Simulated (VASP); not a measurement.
# Nb (Im-3m) in VASP: a series of runs

Runs on Nb. Level: LDA. Tasks: single point, relaxation of cell and atoms.

Everything below comes from runs of VASP 6.6.1. Logs are shortened: lines on timing, memory, paths and dates and some standing lists are left out, and cuts for length are marked.

### Step 1. The cell of the first run

The structure is cubic, space group Im-3m (No. 229). The conventional cell has a = 3.248 Å, b = 3.248 Å, c = 3.248 Å, α = 90.00°, β = 90.00°, γ = 90.00°. Nb (site symmetry m-3m) has 14 Nb at 2.81 to 3.25 Å within 3.7 Å.

### Step 2. Single point, LDA

Contents of INCAR:

```
SYSTEM = Nb
  PREC = Accurate
  ENCUT = 500
  EDIFF = 1E-6
  ISMEAR = 0
  SIGMA = 0.2
  LREAL = .False.
  LASPH = .True.
  NELM = 120
  ALGO = Normal
  ISIF = 2
  LWAVE = .False.
  LCHARG = .False.
  NBANDS = 12
  GGA_COMPAT = .False.
```

Contents of KPOINTS:

```
Automatic mesh
0
Gamma
  20 20 20
  0 0 0
```

Contents of POSCAR:

```
Nb
1.0
   -1.6238652468      1.6238652468      1.6238652468
    1.6238652468     -1.6238652468      1.6238652468
    1.6238652468      1.6238652468     -1.6238652468
Nb
1
Direct
    0.0000000000      0.0000000000      0.0000000000
```

Potentials or basis: VASP PAW LDA potentials, release 64 (Nb_sv).

Launch:

```console
$ cat potpaw_LDA.64/Nb_sv/POTCAR > POTCAR
$ mpirun -np 1 vasp_std > vasp.out
```

OUTCAR:

```text
SYSTEM = Nb
   PREC = Accurate
   ENCUT = 500
   EDIFF = 1E-6
   ISMEAR = 0
   LREAL = .False.
   LASPH = .True.
   NELM = 120
   ISIF = 2

 ion  position               nearest neighbor table
   1  0.000  0.000  0.000-

  LATTYP: Found a body centered cubic cell.
 ALAT       =     3.2477304936

  Lattice vectors:

 A1 = (  -1.6238652468,   1.6238652468,   1.6238652468)
 A2 = (   1.6238652468,  -1.6238652468,   1.6238652468)
 A3 = (   1.6238652468,   1.6238652468,  -1.6238652468)

Analysis of symmetry for initial positions (statically):
=====================================================================
 Subroutine PRICEL returns:
 Original cell was already a primitive cell.

 Routine SETGRP: Setting up the symmetry group for a
 body centered cubic supercell.

 Subroutine GETGRP returns: Found 48 space group operations
 (whereof 48 operations were pure point group operations)
 out of a pool of 48 trial point group operations.

The static configuration has the point symmetry O_h .

Analysis of symmetry for dynamics (positions and initial velocities):
=====================================================================
 Subroutine PRICEL returns:
 Original cell was already a primitive cell.

 Routine SETGRP: Setting up the symmetry group for a
 body centered cubic supercell.

 Subroutine GETGRP returns: Found 48 space group operations
 (whereof 48 operations were pure point group operations)
 out of a pool of 48 trial point group operations.

The dynamic configuration has the point symmetry O_h .

 Subroutine INISYM returns: Found 48 space group operations
 (whereof 48 operations are pure point group operations),
 and found     1 'primitive' translations

----------------------------------------------------------------------------------------

                                     Primitive cell

  volume of cell :      17.1281

  direct lattice vectors                    reciprocal lattice vectors
    -1.623865247  1.623865247  1.623865247     0.000000000  0.307907322  0.307907322
     1.623865247 -1.623865247  1.623865247     0.307907322  0.000000000  0.307907322
     1.623865247  1.623865247 -1.623865247     0.307907322  0.307907322  0.000000000

  length of vectors
     2.812617112  2.812617112  2.812617112     0.435446711  0.435446711  0.435446711

  position of ions in fractional coordinates (direct lattice)
     0.000000000  0.000000000  0.000000000

  ion indices of the primitive-cell ions
   primitive index   ion index
                 1           1

----------------------------------------------------------------------------------------

 KPOINTS: Automatic mesh

Automatic generation of k-mesh.
 Grid dimensions read from file:
 generate k-points for:   20   20   20

 Generating k-lattice:

  Cartesian coordinates                     Fractional coordinates (reciprocal lattice)
     0.000000000  0.015395366  0.015395366     0.050000000  0.000000000  0.000000000
     0.015395366  0.000000000  0.015395366     0.000000000  0.050000000  0.000000000
     0.015395366  0.015395366  0.000000000     0.000000000  0.000000000  0.050000000

  Length of vectors
     0.021772336  0.021772336  0.021772336

  Shift w.r.t. Gamma in fractional coordinates (k-lattice)
     0.000000000  0.000000000  0.000000000

 Subroutine IBZKPT returns following result:
 ===========================================

 Found    256 irreducible k-points:

 Following reciprocal coordinates:
            Coordinates               Weight
  0.000000  0.000000  0.000000      1.000000
  0.050000  0.000000  0.000000     12.000000
  0.100000  0.000000  0.000000     12.000000
  0.150000  0.000000  0.000000     12.000000
  0.200000  0.000000  0.000000     12.000000
  0.250000  0.000000  0.000000     12.000000
[... 16 lines left out ...]
  0.200000  0.100000 -0.000000     48.000000
  0.250000  0.100000  0.000000     48.000000
 [... further k-points ...]
   k-points           NKPTS =    256   k-points in BZ     NKDIM =    256   number of bands    NBANDS=     12
   number of dos      NEDOS =    301   number of ions     NIONS =      1
   total plane-waves  NPLWV =  13824
   dimension x,y,z NGX =    24 NGY =   24 NGZ =   24
   dimension x,y,z NGXF=    48 NGYF=   48 NGZF=   48
   ions per type =               1
   NGX,Y,Z   is equivalent  to a cutoff of  14.19, 14.19, 14.19 a.u.
   NGXF,Y,Z  is equivalent  to a cutoff of  28.37, 28.37, 28.37 a.u.
 SYSTEM =  Nb
   PREC   = accura    normal or accurate (medium, high low for compatibility)
   ISTART =      0    job   : 0-new  1-cont  2-samecut
   ICHARG =      2    charge: 1-file 2-atom 10-const
   ISPIN  =      1    spin polarized calculation?
   LNONCOLLINEAR =      F non collinear calculations
   LSORBIT =      F    spin-orbit coupling
   LASPH  =      T    aspherical Exc in radial PAW
   ENCUT  =  500.0 eV  36.75 Ry    6.06 a.u.   5.13  5.13  5.13*2*pi/ulx,y,z
   NELM   =    120;   NELMIN=  2; NELMDL= -5     # of ELM steps
   EDIFF  = 0.1E-05   stopping-criterion for ELM
   LREAL  =      F    real-space projection
   EDIFFG = 0.1E-04   stopping-criterion for IOM
   NSW    =      0    number of steps for IOM
   IBRION =     -1    ionic relax: 0-MD 1-quasi-New 2-CG
   NFREE  =      0    steps in history (QN), initial steepest desc. (CG)
   ISIF   =      2    stress and relaxation
   ISYM   =      2    0-nonsym 1-usesym 2-fastsym
   POTIM  = 0.5000    time-step for ionic-motion
   TEBEG  =    0.0;   TEEND  =   0.0 temperature during run
   PSTRESS=    0.0 pullay stress
   NELECT =      13.0000    total number of electrons
   NUPDOWN=      -1.0000    fix difference up-down
   EMIN   =  10.00;   EMAX   =-10.00  energy-range for DOS
   EFERMI =   0.00;   METHOD = LEGACY
   ISMEAR =     0;   SIGMA  =   0.20  broadening in eV -4-tet -1-fermi 0-gaus
   EFERMI_NEDOS =   21; number of points for ismear=-14 and -15
   IALGO  =     38    algorithm
   IMIX   =      4    mixing-type and parameters
     AMIX     =   0.40;   BMIX     =  1.00
     AMIX_MAG =   1.60;   BMIX_MAG =  1.00
  volume/ion in A,a.u.               =      17.13       115.59
  Fermi-wavevector in a.u.,A,eV,Ry     =   1.493319  2.821964 30.341020  2.230002
  Thomas-Fermi vector in A             =   2.605735
   LORBIT       =      0    0 simple, 1 ext, 2 COOP (PROOUT), +10 PAW based schemes
   GGA     = CA    functional components
   LHFCALC =     F    Hartree Fock is set to
   AEXX    =    0.0000 exact exchange contribution
   IVDW    =     0    specifies the selected vdW correction
   LEPSILON=     F    determine dielectric tensor
   LRPA    =     F    only Hartree local field effects (RPA)
 non-spin polarized calculation
 Gauss-broadening in eV      SIGMA  =   0.20
  energy-cutoff  :      500.00
  volume of cell :       17.13
 maximum number of plane-waves:       466
 NGX is ok and might be reduce to    24

 number of electron      13.0000001 magnetization

 Free energy of the ion-electron system (eV)
  ---------------------------------------------------
  ext. energy  EPLUGINS =         0.00000000
  ---------------------------------------------------
  free energy    TOTEN  =       -11.27051145 eV

  energy without entropy =      -11.24260961  energy(sigma->0) =      -11.25656053

 E-fermi :  11.7228     XC(G=0): -12.9753

 val. band max:       11.7204247079   @ k =  -0.3000   0.3500   0.0500
 cond. band min:      11.7266845120   @ k =  -0.4500  -0.4500   0.2000
 fundamental gap:      0.0062598040
 Fermi energy:        11.7227717173

 k-point     1 :       0.0000    0.0000    0.0000
  band No.  band energies     occupation
      1     -42.2980      2.00000
      2     -17.6280      2.00000
      3     -17.6280      2.00000
      4     -17.6280      2.00000
      5       5.7039      2.00000
      6      12.0340      0.02774
      7      12.0340      0.02774
      8      12.0340      0.02774
      9      15.1073      0.00000
     10      15.1073      0.00000
     11      26.0844      0.00000
     12      26.0844      0.00000

 k-point     2 :       0.0500    0.0000    0.0000
  band No.  band energies     occupation
      1     -42.2907      2.00000
      2     -17.6710      2.00000
      3     -17.6409      2.00000
      4     -17.6284      2.00000
      5       5.8147      2.00000
      6      11.9645      0.08736
      7      12.0190      0.03620
      8      12.1403      0.00316
      9      14.9949      0.00000
     10      15.1067      0.00000
     11      26.1797      0.00000
     12      26.2755      0.00000

 k-point     3 :       0.1000    0.0000    0.0000
  band No.  band energies     occupation
      1     -42.2694      2.00000
      2     -17.7945      2.00000
      3     -17.6780      2.00000
      4     -17.6296      2.00000
      5       6.1340      2.00000
      6      11.7699      0.73895
      7      11.9575      0.09693
      8      12.4557      0.00000
      9      14.7400      0.00000
     10      15.1098      0.00000
     11      26.4286      0.00000
     12      26.8319      0.00000

 k-point     4 :       0.1500    0.0000    0.0000
  band No.  band energies     occupation
      1     -42.2361      2.00000
      2     -17.9833      2.00000
      3     -17.7354      2.00000
      4     -17.6315      2.00000
      5       6.6191      2.00000
      6      11.4855      1.90666
      7      11.8217      0.48406
      8      12.9707      0.00000
      9      14.5189      0.00000
     10      15.1291      0.00000
     11      26.7026      0.00000
     12      27.7584      0.00000

 k-point     5 :       0.2000    0.0000    0.0000
  band No.  band energies     occupation
      1     -42.1937      2.00000
      2     -18.2156      2.00000
      3     -17.8069      2.00000
      4     -17.6340      2.00000
      5       7.1862      2.00000
      6      11.1542      1.99994
      7      11.6476      1.40478
      8      13.6682      0.00000
      9      14.4596      0.00000
     10      15.1786      0.00000
     11      26.7571      0.00000
     12      28.4999      0.00000
[... 228 lines left out ...]
      1     -42.2173      2.00000
      2     -18.0832      2.00000
      3     -17.7358      2.00000
      4     -17.6693      2.00000
      5       6.8993      2.00000
      6      11.4486      1.94743
      7      11.5541      1.76689
      8      13.3630      0.00000
      9      14.3019      0.00000
     10      15.2783      0.00000
     11      27.0395      0.00000
     12      27.8772      0.00000

 k-point    22 :       0.1500    0.1000    0.0000
  band No.  band energies     occupation
      1     -42.1769      2.00000
      2     -18.2901      2.00000
      3     -17.8058      2.00000
      4     -17.6823      2.00000
      5       7.4564      2.00000
      6      11.1559      1.99994
      7      11.3314      1.99435
      8      14.0967      0.00000
      9      14.2122      0.00000
     10      15.4171      0.00000
     11      27.2707      0.00000
     12      28.1248      0.00000

 k-point    23 :       0.2000    0.1000   -0.0000
  band No.  band energies     occupation
      1     -42.1318      2.00000
      2     -18.5109      2.00000
      3     -17.8931      2.00000
      4     -17.6895      2.00000
      5       7.9763      2.00000
      6      10.8250      2.00000
      7      11.2438      1.99929
      8      14.2572      0.00000
      9      15.0171      0.00000
     10      15.5623      0.00000
     11      26.7855      0.00000
     12      28.1095      0.00000

 k-point    24 :       0.2500    0.1000    0.0000
  band No.  band energies     occupation
      1     -42.0863      2.00000
      2     -18.7252      2.00000
      3     -17.9828      2.00000
      4     -17.6948      2.00000
      5       8.2800      2.00000
      6      10.5283      2.00000
      7      11.4440      1.95129
      8      14.4614      0.00000
      9      15.6840      0.00000
     10      16.0440      0.00000
     11      25.9556      0.00000
     12      27.5046      0.00000

 [... further k-points ...]

------------------------ aborting loop because EDIFF is reached ----------------------------------------

  FORCE on cell =-STRESS in cart. coord.  units (eV):
  Direction    XX          YY          ZZ          XY          YZ          ZX
  --------------------------------------------------------------------------------------
  -------------------------------------------------------------------------------------
  Total       -0.0233675     -0.0233675     -0.0233675      0.0000000      0.0000000      0.0000000
  in kB       -2.1858161     -2.1858161     -2.1858161      0.0000000      0.0000000      0.0000000
  external PRESSURE =      -2.1858161 kB  Pullay stress =       0.0000000 kB

 VOLUME and BASIS-vectors are now :
 -----------------------------------------------------------------------------
  energy-cutoff  :      500.00
  volume of cell :       17.13
      direct lattice vectors                 reciprocal lattice vectors
    -1.623865247  1.623865247  1.623865247     0.000000000  0.307907322  0.307907322
     1.623865247 -1.623865247  1.623865247     0.307907322  0.000000000  0.307907322
     1.623865247  1.623865247 -1.623865247     0.307907322  0.307907322  0.000000000

 POSITION                                       TOTAL-FORCE (eV/Angst)
 -----------------------------------------------------------------------------------
      0.00000      0.00000      0.00000        -0.000000     -0.000000     -0.000000
 -----------------------------------------------------------------------------------
    total drift:                                0.000000      0.000000      0.000000

  FREE ENERGIE OF THE ION-ELECTRON SYSTEM (eV)
  ---------------------------------------------------
  free  energy   TOTEN  =       -11.2705114486 eV

  energy  without entropy=      -11.2426096136  energy(sigma->0) =      -11.25656053
```

Run time: 56 s. Hardware: 1 thread of Intel Xeon 8481C, shared host; peak memory 0.16 GiB.

What came out:

```
Free energy            : -11.2705 eV
Pressure               : -0.2 GPa
Band gap on the k mesh : zero (an odd number of electrons rules out a gap without spin polarisation)
```

### Step 3. Relaxation of cell and atoms, LDA

This run uses another cell than the first one, of 18.43 Å³/atom.

Contents of INCAR:

```
SYSTEM = Nb
PREC = Accurate
ENCUT = 500
EDIFF = 1E-7
ISMEAR = 0
SIGMA = 0.2
LREAL = .False.
LASPH = .True.
NELM = 120
ALGO = Normal
ISIF = 3
LWAVE = .False.
LCHARG = .False.
GGA = CA
IBRION = 2
NSW = 80
EDIFFG = -0.001
GGA_COMPAT = .False.
NELMIN = 4
```

KPOINTS is that of step 2.

Contents of POSCAR:

```
Nb
1.0
   -1.6639500000      1.6639500000      1.6639500000
    1.6639500000     -1.6639500000      1.6639500000
    1.6639500000      1.6639500000     -1.6639500000
Nb
1
Direct
    0.0000000000      0.0000000000      0.0000000000
```

Potentials or basis: VASP PAW LDA potentials, release 64 (Nb_sv).

Launch:

```console
$ cat potpaw_LDA.64/Nb_sv/POTCAR > POTCAR
$ mpirun -np 1 vasp_std > vasp.out
```

Wall time 3.6 min (1 thread of Intel Xeon 8481C, shared host); peak memory 0.18 GiB.

Results (log left out):

* Free energy: -11.2719 eV
* Relaxed volume: 17.12 Å³/atom
* Relaxed cell: a = 2.812 Å, b = 2.812 Å, c = 2.812 Å, α = 109.47°, β = 109.47°, γ = 109.47°
* Space group after relaxing (to 0.1 Å): Im-3m (No. 229)
* Energy gained by relaxing: 53.6 meV/atom
* Ionic steps: 7
* Pressure after relaxing: 0.0 GPa
* Band gap on the k mesh: zero (an odd number of electrons rules out a gap without spin polarisation)

Step by step:
```csv
step,energy change (eV),largest force (eV/Å),pressure (GPa),volume (Å³)
1,0.0000,0.0000,-12.37,18.43
2,0.1632,0.0000,34.68,14.89
3,-0.0534,0.0000,-0.68,17.18
4,-0.0535,0.0000,-0.10,17.13
5,-0.0535,0.0000,0.19,17.10
6,-0.0535,0.0000,-0.29,17.14
7,-0.0536,0.0000,0.00,17.12
```

Final structure:
```
CELL_PARAMETERS angstrom
-1.62351 1.62351 1.62351
1.62351 -1.62351 1.62351
1.62351 1.62351 -1.62351
ATOMIC_POSITIONS crystal
Nb 0.00000 0.00000 0.00000
```

Levels at points of the mesh, in eV from the Fermi level:
| k point | band 3 | band 4 | band 5 | band 6 | band 7 | band 8 | band 9 | band 10 |
| --- | --- | --- | --- | --- | --- | --- | --- | --- |
| (0.00, 0.00, 0.00) | -29.35 | -29.35 | -6.02 | 0.31 | 0.31 | 0.31 | 3.39 | 3.39 |
| (0.50, 0.00, 0.00) | -29.85 | -29.37 | -3.96 | -1.85 | 2.60 | 3.45 | 4.18 | 6.81 |
| (0.50, 0.50, 0.50) | -30.44 | -30.44 | -4.05 | -4.05 | 5.96 | 5.96 | 5.96 | 9.51 |

LDA usually gives volumes a few per cent too small. Zero-point motion and thermal expansion aren't in these numbers.
